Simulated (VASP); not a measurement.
Runs of VASP 6.6.1 on Tm3ZrO. The structure is that of space group P6/mmm (No. 191), or close to it. The cells are those of the table. The cell was generated, and may not be a known phase.

| task | spin | cell | k mesh | gap on the mesh (eV) | pressure (GPa) |
| --- | --- | --- | --- | --- | --- |
| single point | off | a = 6.721, b = 6.721, c = 3.935 Å, angles 90.0, 90.0, 120.0°, 5 atoms | 6 × 6 × 4 | none | 0.1 |
| relaxation of cell and atoms | off | relaxed from a = 5.042, b = 5.042, c = 4.734 Å, angles 90.0, 90.0, 120.0°, 5 atoms | 6 × 6 × 4 | none | 0.1 |
| single point | collinear | a = 6.721, b = 6.721, c = 3.935 Å, angles 90.0, 90.0, 120.0°, 5 atoms | 3 × 3 × 4 | none | -0.1 |
| single point | off | a = 6.706, b = 6.706, c = 3.936 Å, angles 90.0, 90.0, 120.0°, 5 atoms | 6 × 6 × 10 | none | (a) |
| single point | off | a = 5.042, b = 5.042, c = 4.734 Å, angles 90.0, 90.0, 120.0°, 5 atoms | 6 × 6 × 4 | none | 38.2 |

Alike in all rows: level PBE; potentials or basis VASP PAW PBE potentials, release 64 (Tm_3, Zr_sv, O), 4f in core; cutoff (eV) 600; smearing gaussian 0.1 eV.

Question: Fill in the values left out.

Answer: (a) 0.2.

Caveats: some runs use coarse meshes; spin-orbit coupling is left out, which moves the levels of the heavy elements; the 4f electrons are frozen in the core, so they carry no moment and show no levels; the magnetic or orbital state may not be the lowest (at least some runs); the moments typed at the start vanished in this run (at least some runs); the stress differs along the axes, from -16 to 66 GPa (at least some runs).

A k mesh can miss the band edges, and the runs leave out spin-orbit coupling on Tm, Zr.

A gap of «none» marks levels without a gap at the run's occupations.

Wall-clock times with 5 atoms in the input: PBE single point (4 runs), 92 s to 4.5 min each; PBE cell relaxation, 10 min. They ran on one MPI rank of Intel Xeon Platinum 8175M (Skylake/Cascade Lake). Launch command: `mpirun -np 1 vasp_std > vasp.out`. The times give a sense of scale, and aren't a controlled comparison. The hosts were shared with other jobs.
